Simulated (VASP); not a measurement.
# TiAl (P4/mmm) in VASP: single point with PBE

Aim: the single point of TiAl with PBE.

All numbers are computed with VASP 6.6.1; they aren't measurements. Logs are shortened: lines on timing, memory, paths and dates and some standing lists are left out, and cuts for length are marked.

## (1) The cell of the first run

The structure is tetragonal, space group P4/mmm (No. 123). The conventional cell has a = 2.811 Å, b = 2.811 Å, c = 3.959 Å, α = 90.00°, β = 90.00°, γ = 90.00°. Within 3.7 Å of Ti (site symmetry 4/mmm) lie 8 Al at 2.81 Å and 4 Ti at 2.81 Å. Al (site symmetry 4/mmm) has 8 Ti at 2.81 Å and 4 Al at 2.81 Å within 3.7 Å.

## (2) Single point, PBE

Contents of INCAR:

```
SYSTEM = TiAl
PREC = Accurate
ENCUT = 500
EDIFF = 1E-6
ISMEAR = 0
SIGMA = 0.1
LREAL = .FALSE.
LASPH = .TRUE.
NELM = 120
ALGO = Normal
ISIF = 2
LWAVE = .FALSE.
LCHARG = .FALSE.
GGA = PE
NBANDS = 14
GGA_COMPAT = .FALSE.
```

Contents of KPOINTS:

```
regular mesh
0
G
  6 6 4
  0 0 0
```

Contents of POSCAR:

```
TiAl
1.0
    2.8105265725      0.0000000000      0.0000000000
    0.0000000000      2.8105265725      0.0000000000
    0.0000000000      0.0000000000      3.9591554152
Ti Al
1 1
Direct
    0.5000000000      0.5000000000      0.5000000000
    0.0000000000      0.0000000000      0.0000000000
```

Potentials or basis: VASP PAW PBE potentials, release 64 (Ti_sv, Al).

Command:

```console
cat potpaw_PBE.64/Ti_sv/POTCAR potpaw_PBE.64/Al/POTCAR > POTCAR
mpirun -np 1 vasp_std > vasp.out
```

OUTCAR:

```text
SYSTEM = TiAl
   PREC = Accurate
   ENCUT = 500
   EDIFF = 1E-6
   ISMEAR = 0
   LREAL = .FALSE.
   LASPH = .TRUE.
   NELM = 120
   ISIF = 2
   GGA = PE

 ion  position               nearest neighbor table
   1  0.500  0.500  0.500-   2 2.81   2 2.81   2 2.81   2 2.81   2 2.81   2 2.81   2 2.81   2 2.81

   2  0.000  0.000  0.000-   1 2.81   1 2.81   1 2.81   1 2.81   1 2.81   1 2.81   1 2.81   1 2.81

  LATTYP: Found a simple tetragonal cell.
 ALAT       =     2.8105265725
 C/A-ratio  =     1.4086881277

  Lattice vectors:

 A1 = (   2.8105265725,   0.0000000000,   0.0000000000)
 A2 = (   0.0000000000,   2.8105265725,   0.0000000000)
 A3 = (   0.0000000000,   0.0000000000,   3.9591554152)

Analysis of symmetry for initial positions (statically):
=====================================================================
 Subroutine PRICEL returns:
 Original cell was already a primitive cell.

 Routine SETGRP: Setting up the symmetry group for a
 simple tetragonal supercell.

 Subroutine GETGRP returns: Found 16 space group operations
 (whereof 16 operations were pure point group operations)
 out of a pool of 16 trial point group operations.

The static configuration has the point symmetry D_4h.

Analysis of symmetry for dynamics (positions and initial velocities):
=====================================================================
 Subroutine PRICEL returns:
 Original cell was already a primitive cell.

 Routine SETGRP: Setting up the symmetry group for a
 simple tetragonal supercell.

 Subroutine GETGRP returns: Found 16 space group operations
 (whereof 16 operations were pure point group operations)
 out of a pool of 16 trial point group operations.

The dynamic configuration has the point symmetry D_4h.

 Subroutine INISYM returns: Found 16 space group operations
 (whereof 16 operations are pure point group operations),
 and found     1 'primitive' translations

----------------------------------------------------------------------------------------

                                     Primitive cell

  volume of cell :      31.2736

  direct lattice vectors                    reciprocal lattice vectors
     2.810526573  0.000000000  0.000000000     0.355805211  0.000000000  0.000000000
     0.000000000  2.810526573  0.000000000     0.000000000  0.355805211  0.000000000
     0.000000000  0.000000000  3.959155415     0.000000000  0.000000000  0.252579122

  length of vectors
     2.810526573  2.810526573  3.959155415     0.355805211  0.355805211  0.252579122

  position of ions in fractional coordinates (direct lattice)
     0.500000000  0.500000000  0.500000000
     0.000000000  0.000000000  0.000000000

  ion indices of the primitive-cell ions
   primitive index   ion index
                 1           1
                 2           2

----------------------------------------------------------------------------------------

 KPOINTS: regular mesh

Automatic generation of k-mesh.
 Grid dimensions read from file:
 generate k-points for:    6    6    4

 Generating k-lattice:

  Cartesian coordinates                     Fractional coordinates (reciprocal lattice)
     0.059300868  0.000000000  0.000000000     0.166666667  0.000000000  0.000000000
     0.000000000  0.059300868  0.000000000     0.000000000  0.166666667  0.000000000
     0.000000000  0.000000000  0.063144781     0.000000000  0.000000000  0.250000000

  Length of vectors
     0.059300868  0.059300868  0.063144781

  Shift w.r.t. Gamma in fractional coordinates (k-lattice)
     0.000000000  0.000000000  0.000000000

 Subroutine IBZKPT returns following result:
 ===========================================

 Found     30 irreducible k-points:

 Following reciprocal coordinates:
            Coordinates               Weight
  0.000000  0.000000  0.000000      1.000000
  0.166667  0.000000  0.000000      4.000000
  0.333333  0.000000  0.000000      4.000000
  0.500000  0.000000  0.000000      2.000000
  0.166667  0.166667  0.000000      4.000000
  0.333333  0.166667  0.000000      8.000000
[... 16 lines left out ...]
  0.333333  0.000000  0.500000      4.000000
  0.500000  0.000000  0.500000      2.000000
 [... further k-points ...]
   k-points           NKPTS =     30   k-points in BZ     NKDIM =     30   number of bands    NBANDS=     14
   number of dos      NEDOS =    301   number of ions     NIONS =      2
   total plane-waves  NPLWV =  12000
   dimension x,y,z NGX =    20 NGY =   20 NGZ =   30
   dimension x,y,z NGXF=    40 NGYF=   40 NGZF=   60
   ions per type =               1   1
   NGX,Y,Z   is equivalent  to a cutoff of  11.83, 11.83, 12.60 a.u.
   NGXF,Y,Z  is equivalent  to a cutoff of  23.66, 23.66, 25.19 a.u.
 SYSTEM =  TiAl
   PREC   = accura    normal or accurate (medium, high low for compatibility)
   ISTART =      0    job   : 0-new  1-cont  2-samecut
   ICHARG =      2    charge: 1-file 2-atom 10-const
   ISPIN  =      1    spin polarized calculation?
   LNONCOLLINEAR =      F non collinear calculations
   LSORBIT =      F    spin-orbit coupling
   LASPH  =      T    aspherical Exc in radial PAW
   ENCUT  =  500.0 eV  36.75 Ry    6.06 a.u.   5.12  5.12  7.22*2*pi/ulx,y,z
   NELM   =    120;   NELMIN=  2; NELMDL= -5     # of ELM steps
   EDIFF  = 0.1E-05   stopping-criterion for ELM
   LREAL  =      F    real-space projection
   EDIFFG = 0.1E-04   stopping-criterion for IOM
   NSW    =      0    number of steps for IOM
   IBRION =     -1    ionic relax: 0-MD 1-quasi-New 2-CG
   NFREE  =      0    steps in history (QN), initial steepest desc. (CG)
   ISIF   =      2    stress and relaxation
   ISYM   =      2    0-nonsym 1-usesym 2-fastsym
   POTIM  = 0.5000    time-step for ionic-motion
   TEBEG  =    0.0;   TEEND  =   0.0 temperature during run
   PSTRESS=    0.0 pullay stress
   NELECT =      15.0000    total number of electrons
   NUPDOWN=      -1.0000    fix difference up-down
   EMIN   =  10.00;   EMAX   =-10.00  energy-range for DOS
   EFERMI =   0.00;   METHOD = LEGACY
   ISMEAR =     0;   SIGMA  =   0.10  broadening in eV -4-tet -1-fermi 0-gaus
   EFERMI_NEDOS =   21; number of points for ismear=-14 and -15
   IALGO  =     38    algorithm
   IMIX   =      4    mixing-type and parameters
     AMIX     =   0.40;   BMIX     =  1.00
     AMIX_MAG =   1.60;   BMIX_MAG =  1.00
  volume/ion in A,a.u.               =      15.64       105.52
  Fermi-wavevector in a.u.,A,eV,Ry     =   1.281482  2.421650 22.343444  1.642197
  Thomas-Fermi vector in A             =   2.413850
   LORBIT       =      0    0 simple, 1 ext, 2 COOP (PROOUT), +10 PAW based schemes
   GGA     = PE    functional components
   LHFCALC =     F    Hartree Fock is set to
   AEXX    =    0.0000 exact exchange contribution
   IVDW    =     0    specifies the selected vdW correction
   LEPSILON=     F    determine dielectric tensor
   LRPA    =     F    only Hartree local field effects (RPA)
 non-spin polarized calculation
 Gauss-broadening in eV      SIGMA  =   0.10
  energy-cutoff  :      500.00
  volume of cell :       31.27
 maximum number of plane-waves:       814
   NGX = 11   NGY = 11   NGZ = 15

 number of electron      14.9999986 magnetization

 Free energy of the ion-electron system (eV)
  ---------------------------------------------------
  ext. energy  EPLUGINS =         0.00000000
  ---------------------------------------------------
  free energy    TOTEN  =       -12.37554114 eV

  energy without entropy =      -12.36695404  energy(sigma->0) =      -12.37124759

 E-fermi :   8.7761     XC(G=0): -11.1973

 val. band max:        8.7572187867   @ k =   0.1667   0.0000   0.2500
 cond. band min:       8.8477147776   @ k =   0.1667   0.1667   0.2500
 fundamental gap:      0.0904959909
 Fermi energy:         8.7761468007

 k-point     1 :       0.0000    0.0000    0.0000
  band No.  band energies     occupation
      1     -47.9111      2.00000
      2     -24.3170      2.00000
      3     -23.8533      2.00000
      4     -23.8533      2.00000
      5      -0.4702      2.00000
      6       6.7967      2.00000
      7       7.7788      2.00000
      8       8.6372      1.95051
      9      10.8578      0.00000
     10      10.8578      0.00000
     11      12.0278      0.00000
     12      15.3823      0.00000
     13      17.1057      0.00000
     14      17.1057      0.00000

 k-point     2 :       0.1667    0.0000    0.0000
  band No.  band energies     occupation
      1     -47.8958      2.00000
      2     -24.3019      2.00000
      3     -23.9808      2.00000
      4     -23.8423      2.00000
      5       0.0799      2.00000
      6       7.1910      2.00000
      7       7.9069      2.00000
      8       8.0945      2.00000
      9      10.9467      0.00000
     10      11.5372      0.00000
     11      11.5508      0.00000
     12      13.6905      0.00000
     13      15.3472      0.00000
     14      17.7961      0.00000

 k-point     3 :       0.3333    0.0000    0.0000
  band No.  band energies     occupation
      1     -47.8651      2.00000
      2     -24.2715      2.00000
      3     -24.2301      2.00000
      4     -23.8202      2.00000
      5       1.6544      2.00000
      6       6.7561      2.00000
      7       7.3222      2.00000
      8       8.0333      2.00000
      9      10.7441      0.00000
     10      11.1311      0.00000
     11      12.2913      0.00000
     12      12.9752      0.00000
     13      14.9843      0.00000
     14      18.9257      0.00000

 k-point     4 :       0.5000    0.0000    0.0000
  band No.  band energies     occupation
      1     -47.8497      2.00000
      2     -24.3521      2.00000
      3     -24.2562      2.00000
      4     -23.8091      2.00000
      5       4.0514      2.00000
      6       4.0702      2.00000
      7       7.0041      2.00000
      8       8.4138      2.00000
      9      10.4054      0.00000
     10      11.2269      0.00000
     11      13.1459      0.00000
     12      14.1427      0.00000
     13      14.2712      0.00000
     14      17.0732      0.00000

 k-point     5 :       0.1667    0.1667    0.0000
  band No.  band energies     occupation
      1     -47.8807      2.00000
      2     -24.2870      2.00000
      3     -23.9740      2.00000
      4     -23.9619      2.00000
      5       0.6155      2.00000
      6       7.5042      2.00000
      7       7.9908      2.00000
      8       8.1529      2.00000
      9      10.1845      0.00000
     10      10.9436      0.00000
     11      12.6953      0.00000
[... 276 lines left out ...]
 k-point    22 :       0.1667    0.0000    0.5000
  band No.  band energies     occupation
      1     -47.8950      2.00000
      2     -24.3239      2.00000
      3     -23.9792      2.00000
      4     -23.8414      2.00000
      5       1.5334      2.00000
      6       3.9778      2.00000
      7       8.2480      2.00000
      8       9.4017      0.00000
      9       9.6674      0.00000
     10      10.5680      0.00000
     11      11.5842      0.00000
     12      15.2195      0.00000
     13      18.5973      0.00000
     14      18.6455      0.00000

 k-point    23 :       0.3333    0.0000    0.5000
  band No.  band energies     occupation
      1     -47.8644      2.00000
      2     -24.2903      2.00000
      3     -24.2271      2.00000
      4     -23.8193      2.00000
      5       2.6225      2.00000
      6       5.5633      2.00000
      7       7.2739      2.00000
      8       8.5030      1.99989
      9      10.0768      0.00000
     10      10.8064      0.00000
     11      10.8221      0.00000
     12      13.4794      0.00000
     13      15.4710      0.00000
     14      20.0423      0.00000

 k-point    24 :       0.5000    0.0000    0.5000
  band No.  band energies     occupation
      1     -47.8489      2.00000
      2     -24.3484      2.00000
      3     -24.2735      2.00000
      4     -23.8082      2.00000
      5       3.6872      2.00000
      6       5.7768      2.00000
      7       7.4616      2.00000
      8       7.5327      2.00000
      9      10.1982      0.00000
     10      10.4674      0.00000
     11      10.9565      0.00000
     12      12.8203      0.00000
     13      14.4883      0.00000
     14      21.1161      0.00000

 [... further k-points ...]
[... 5 lines left out ...]
  --------------------------------------------------------------------------------------
  -------------------------------------------------------------------------------------
  Total        0.7626653      0.7626653      1.2872129      0.0000000     -0.0000000      0.0000000
  in kB       39.0720910     39.0720910     65.9451751      0.0000000     -0.0000000      0.0000000
  external PRESSURE =      48.0297857 kB  Pullay stress =       0.0000000 kB

 VOLUME and BASIS-vectors are now :
 -----------------------------------------------------------------------------
  energy-cutoff  :      500.00
  volume of cell :       31.27
      direct lattice vectors                 reciprocal lattice vectors
     2.810526573  0.000000000  0.000000000     0.355805211  0.000000000  0.000000000
     0.000000000  2.810526573  0.000000000     0.000000000  0.355805211  0.000000000
     0.000000000  0.000000000  3.959155415     0.000000000  0.000000000  0.252579122

 POSITION                                       TOTAL-FORCE (eV/Angst)
 -----------------------------------------------------------------------------------
      1.40526      1.40526      1.97958         0.000000      0.000000      0.000000
      0.00000      0.00000      0.00000         0.000000      0.000000      0.000000
 -----------------------------------------------------------------------------------
    total drift:                               -0.000000      0.000000      0.000000

  FREE ENERGIE OF THE ION-ELECTRON SYSTEM (eV)
  ---------------------------------------------------
  free  energy   TOTEN  =       -12.3755411406 eV

  energy  without entropy=      -12.3669540408  energy(sigma->0) =      -12.37124759
```

Wall time 22 s (1 thread of AMD EPYC 7R13, shared host); peak memory 0.11 GiB.

Results:

```yaml
Free_energy: -12.3755 eV
Pressure: 4.8 GPa
```

Levels at points of the mesh, in eV from the Fermi level:
```tsv
k point	band 5	band 6	band 7	band 8	band 9	band 10	band 11	band 12
(0.00, 0.00, 0.00)	-9.25	-1.98	-1.00	-0.14	2.08	2.08	3.25	6.61
(0.50, 0.00, 0.00)	-4.72	-4.71	-1.77	-0.36	1.63	2.45	4.37	5.37
(0.50, 0.50, 0.00)	-3.44	-0.60	-0.59	-0.59	-0.32	-0.32	4.18	5.23
(0.00, 0.00, 0.50)	-7.63	-5.40	-0.80	0.70	1.67	1.67	3.27	7.84
(0.50, 0.00, 0.50)	-5.09	-3.00	-1.31	-1.24	1.42	1.69	2.18	4.04
(0.50, 0.50, 0.50)	-2.73	-2.49	-2.49	1.83	2.14	2.67	4.16	4.16
```

Caveat: the k points lie up to 0.40 Å⁻¹ apart.
